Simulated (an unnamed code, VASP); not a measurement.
**One calculation of I, two programs**

```
CELL_PARAMETERS angstrom
0.00000 2.36560 3.90984
2.19225 0.00000 3.90984
2.19225 2.36560 0.00000
ATOMIC_POSITIONS crystal
I 0.00000 0.00000 0.00000
```

Alike in both runs: task relaxation of cell and atoms; functional r2SCAN; k mesh 9 × 9 × 9; occupations fermi-dirac, width 0.05 eV; no spin polarisation.

|  | VASP | unnamed code |
| --- | --- | --- |
| version | VASP 6.6.1 | unnamed code |
| potentials or method | VASP PAW PBE potentials, release 64 (I) | unnamed-code PAW |
| plane-wave cutoff (eV) | 550 | 500 |
| valence electrons in the cell | 7 | 17 |

```tsv
	VASP	unnamed code	unnamed code less VASP
gap on the k mesh at the Fermi level, each at its own relaxed structure (eV)	none	none	-
relaxed volume (Å³/atom)	40.50	40.55	+0.054
relaxed length of the cell vector where the two differ most in proportion (Å)	3.223	3.225	+0.0024
```

VASP's potentials were made for PBE, not for r2SCAN. A gap of «none» marks a metal or a gap that the smearing closes. VASP's potentials hold 7 valence electrons a cell and the unnamed code's 17, so a difference there can come from the potentials and not from the codes.

Spin-orbit coupling is off throughout. Noted on the unnamed code's run: the plane-wave basis is chosen anew once the cell has moved, so the energies of steps on either side of that aren't comparable.

Time and hardware:

|  | VASP | unnamed code |
| --- | --- | --- |
| wall time | not given | 12 s |
| run on | 1 core | 2 threads |
| processor | Intel Xeon Platinum 8259CL (Skylake/Cascade Lake) | Intel Xeon Platinum 8259CL (Skylake/Cascade Lake) |
| launch command | `mpirun -np 1 vasp_std > vasp.out` | `dft run input.yaml --threads 2 --pin off --max-ram 5632MiB --backend cpu --events-out ev --progress --plain --runs-dir out` |

Each time is that of a single run on a host shared with other jobs, which can slow it. The unnamed code's time covers its whole relaxation, of 2 steps. The unnamed code was a development build. These times show the scale of the cost.
